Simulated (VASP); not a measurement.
# BaZrO3: single point with PBE

The system is BaZrO3.

```
Ba O Zr
1.0
     4.22721    0.00000    0.00000
     0.00000    4.22721    0.00000
     0.00000    0.00000    4.22721
Ba O Zr
1 3 1
Direct
  0.00000 0.00000 0.00000
  0.50000 0.50000 0.00000
  0.00000 0.50000 0.50000
  0.50000 0.00000 0.50000
  0.50000 0.50000 0.50000
```

```json
{"Program": "VASP 6.6.1", "Task": "single point", "Functional": "PBE", "Potentials or basis": "VASP PAW PBE potentials, release 64 (Ba_sv, O, Zr_sv)", "Cutoff": "600 eV", "k mesh": "6 × 6 × 6", "Occupations": "gaussian, width 0.02 eV", "Spin": "no spin polarisation"}
```

| Item | Value |
| --- | --- |
| Pressure | 0.8 GPa |
| Band gap on the k mesh | 3.13 eV (least direct gap 3.38 eV) |

Levels at points of the mesh, in eV from the valence-band top:
```csv
k point,band 18,band 19,band 20,band 21,band 22,band 23
"(0.00, 0.00, 0.00)",-0.25,-0.25,-0.25,3.13,3.13,3.13
"(0.50, 0.00, 0.00)",-1.61,-0.49,-0.49,3.55,5.54,5.54
"(0.50, 0.50, 0.00)",-0.93,-0.85,-0.07,5.52,5.52,6.31
"(0.50, 0.50, 0.50)",0.00,0.00,0.00,5.88,5.88,5.88
```

Run time: 48 s on 1 thread of Intel(R) Xeon(R) Processor (Emerald Rapids) (shared host), peak memory 0.23 GiB.

Caveat: spin-orbit coupling is left out, which moves the levels of the heavy elements. A k mesh can miss the band edges.
